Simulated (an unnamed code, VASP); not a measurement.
Two plane-wave programs on BiB2As

```xyz
4
Lattice="3.5406 0.0000 0.0000 0.0000 3.5406 0.0000 0.0000 0.0000 5.0678" Properties=species:S:1:pos:R:3 pbc="T T T"
As    0.0000    0.0000    0.0000
B     0.0000    1.7703    3.9567
B     1.7703    0.0000    1.1111
Bi    1.7703    1.7703    2.5339
```

Alike in both runs: task single point; functional r2SCAN; k mesh 6 × 6 × 4; no spin polarisation.

|  | VASP | unnamed code |
| --- | --- | --- |
| version | VASP 6.6.1 | unnamed code |
| potentials or method | VASP PAW PBE potentials, release 64 (As, B, Bi_d) | plane waves, PAW |
| plane-wave cutoff (eV) | 520 | 500 |
| occupations | gaussian, width 0.01 eV | fixed |
| valence electrons in the cell | 26 | 36 |

The unnamed code gave:

| Property | Result |
| --- | --- |
| gap on the k mesh at the Fermi level (eV) | 0.46 |
| pressure (GPa) | 7.5 |
| rms of the force components (eV/Å) | 0.046 |

Q: Estimate VASP's values.

A: gap on the k mesh at the Fermi level (eV): 0.45; pressure (GPa): 7.5; rms of the force components (eV/Å): 0.038.

VASP's potentials were made for PBE, not for r2SCAN. VASP's potentials hold 26 valence electrons a cell and the unnamed code's 36, so a difference there can come from the potentials and not from the codes.

Neither program's run includes spin-orbit coupling.

Cost of the runs:

- unnamed code: 5.9 s of wall time on 2 threads of an Arm Neoverse V1, started by `dft run input.yaml --threads 2 --pin off --max-ram 2764MiB --backend cpu --events-out ev --progress --plain --runs-dir out`.

Each run was timed once on a shared host, so it is rough. A run may also have computed things that aren't shown. The unnamed code was a development build.
